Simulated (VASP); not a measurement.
Wanted: the native input for a VASP 6.6.1 run.

- Task: single point
- Functional: PBE
- Potentials or basis: VASP PAW PBE potentials, release 64 (Li_sv, Br)
- Cutoff: 750 eV
- k mesh: 8 × 8 × 8
- Occupations: gaussian, width 0.01 eV
- Spin: no spin polarisation
- Dipole correction: no
- Further INCAR settings: ALGO = Normal; EDIFF = 1e-06; NBANDS = 12

The structure of LiBr lies in POSCAR:

```
LiBr
1.0
    0.0000000000      2.7395485832      2.7395485832
    2.7395485832      0.0000000000      2.7395485832
    2.7395485832      2.7395485832      0.0000000000
Li Br
1 1
Direct
    0.0000000000      0.0000000000      0.0000000000
    0.5000000000      0.5000000000      0.5000000000
```

One way to write it, as run:

INCAR

```
SYSTEM = LiBr
PREC     = Accurate       ! precision mode
ENCUT    = 750            ! plane-wave cutoff, eV
EDIFF    = 1E-6           ! SCF threshold, eV
ISMEAR   = 0              ! smearing method
SIGMA    = 0.01           ! smearing width, eV
LREAL    = .False.        ! projectors in reciprocal space
LASPH    = .True.         ! aspherical terms in the spheres
NELM     = 120            ! most SCF steps
ALGO     = Normal         ! electronic algorithm
ISIF     = 2              ! what is computed and relaxed
LWAVE    = .False.        ! write WAVECAR
LCHARG   = .False.        ! write CHGCAR
GGA      = PE             ! functional
NBANDS   = 12             ! bands
GGA_COMPAT= .False.
```

KPOINTS

```
regular mesh
0
Gamma
  8 8 8
  0 0 0
```

Potentials or basis: VASP PAW PBE potentials, release 64 (Li_sv, Br).

The run is started by

```console
$ cat potpaw_PBE.64/Li_sv/POTCAR potpaw_PBE.64/Br/POTCAR > POTCAR
$ mpirun -np 1 vasp_std > vasp.out
```

It gave:

```yaml
Pressure: 0.4 GPa
Band_gap_on_the_k_mesh: 4.99 eV, direct
```

It took 13 s on 1 thread of Intel(R) Xeon(R) Platinum 8559C (Emerald Rapids), on a shared host, peak memory 0.2 GiB.
